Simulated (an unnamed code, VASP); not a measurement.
Si3Se2 in VASP and in the unnamed code

```
Si Se
1.0
     1.75483    1.01315    9.97221
    -1.75483    1.01315    9.97221
     0.00000   -2.02631    9.97221
Si Se
3 2
Direct
  0.50000 0.50000 0.50000
  0.88610 0.88610 0.88610
  0.11390 0.11390 0.11390
  0.26708 0.26708 0.26708
  0.73292 0.73292 0.73292
```

Change from the starting cell: species swapped into the Bi2Te3 type (R3m, No. 160).

Alike in both runs: functional PBE; k mesh 12 × 12 × 12; occupations gaussian, width 0.1 eV; no spin polarisation.

The unnamed code relaxed the structure, and its values are those at the end. VASP's run is a single point on that final structure, the one shown.

|  | VASP | unnamed code |
| --- | --- | --- |
| version | VASP 6.6.1 | unnamed code |
| potentials or method | VASP PAW PBE potentials, release 64 (Si, Se) | scalar-relativistic, plane waves, PAW |
| plane-wave cutoff (eV) | 520 | 420 |
| valence electrons in the cell | 24 | 44 |

The unnamed code gave:

* gap on the k mesh at the Fermi level (eV): none
* pressure (GPa): 0.0
* rms of the force components (eV/Å): 0.001

Q: Estimate VASP's values.

A: gap on the k mesh at the Fermi level (eV): none; pressure (GPa): 0.1; rms of the force components (eV/Å): 0.007.

A gap of «none» marks a metal or a gap that the smearing closes. VASP's potentials hold 24 valence electrons a cell and the unnamed code's 44, so a difference there can come from the potentials and not from the codes.

Cost of the runs:

- unnamed code: 7.0 min of wall time on 1 thread of an Intel Xeon at 2.5 GHz (Skylake/Cascade Lake), started by `dft run input.yaml --threads 1 --pin off --max-ram 2560MiB --backend cpu --events-out ev --progress --plain --runs-dir out`.

Each time is that of a single run on a shared host, so it is rough. The unnamed code's time covers its whole relaxation, of 7 steps. The unnamed code was a development build. These times show the scale of the cost.
